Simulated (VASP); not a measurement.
NaI:

```
Na I
1.0
     0.00000    3.23640    3.23640
     3.23640    0.00000    3.23640
     3.23640    3.23640    0.00000
Na I
1 1
Direct
  0.00000 0.00000 0.00000
  0.50000 0.50000 0.50000
```

Base run:

| Property | Result |
| --- | --- |
| Program | VASP 6.6.1 |
| Functional | r2SCAN |
| Potentials or basis | VASP PAW PBE potentials, release 64 (Na_pv, I) |
| Cutoff | 440 eV |
| k mesh | 8 × 8 × 8 |
| Occupations | fermi-dirac, width 0.02 eV |
| Spin | no spin polarisation |

Its results: band gap on the k mesh 4.44 eV; pressure -0.3 GPa.

Question: The run is repeated on the same cell with these changes: functional from r2SCAN to PBEsol; cutoff from 440 eV to 400 eV. What comes out?

Answer: Band gap on the k mesh 3.51 eV; pressure -0.6 GPa.

Caveats: the PAW data sets were made with another functional, which shifts forces and pressure a little; spin-orbit coupling is left out, which moves the levels of the heavy elements.

A k mesh can miss the band edges.

Of two timed runs behind this (inputs of 2 atoms), the shorter needed 18 s of wall time and the longer 1.8 min, on one MPI rank of AMD EPYC 7R13 (Zen 3). Launch command: `mpirun -np 1 vasp_std > vasp.out`. The hosts were shared, so the times are rough.
